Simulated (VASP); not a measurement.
A run of VASP 6.6.1:

Contents of INCAR:

```
SYSTEM = Al2Ru
PREC = Accurate
ENCUT = 520
EDIFF = 1E-6
ISMEAR = 0
SIGMA = 0.15
LREAL = .False.
LASPH = .True.
NELM = 150
ALGO = Normal
ISIF = 2
LWAVE = .False.
LCHARG = .True.
ISPIN = 2
MAGMOM = 0 0 1.5
LORBIT = 11
NUPDOWN = 1.5
LMAXMIX = 4
GGA = CA
LVHAR = .True.
NBANDS = 21
KPAR = 4
```

File KPOINTS:

```
regular mesh
0
Gamma
  20 20 20
  0 0 0
```

File POSCAR:

```
Al2Ru
1.0
   -1.5913425759      1.5913425759      4.2881746664
    1.5913425759     -1.5913425759      4.2881746664
    1.5913425759      1.5913425759     -4.2881746664
Al Ru
2 1
Direct
    0.6590860915      0.6590860915      0.0000000000
    0.3409139085      0.3409139085      0.0000000000
    0.0000000000      0.0000000000      0.0000000000
```

Potentials or basis: VASP PAW LDA potentials, release 64 (Al, Ru_pv).

Run with:

```bash
$ cat potpaw_LDA.64/Al/POTCAR potpaw_LDA.64/Ru_pv/POTCAR > POTCAR
$ mpirun -np 4 vasp_std > vasp.out
```

Hardware: 4 MPI ranks on Oxide Virtual Turin-like Processor, with other jobs on the host.

How long does it take, and how much memory?

Run time: 8.3 min on 4 MPI ranks on Oxide Virtual Turin-like Processor, with other jobs on the host, peak memory 0.83 GiB a rank. Counts: scf iterations 13, k points 641.
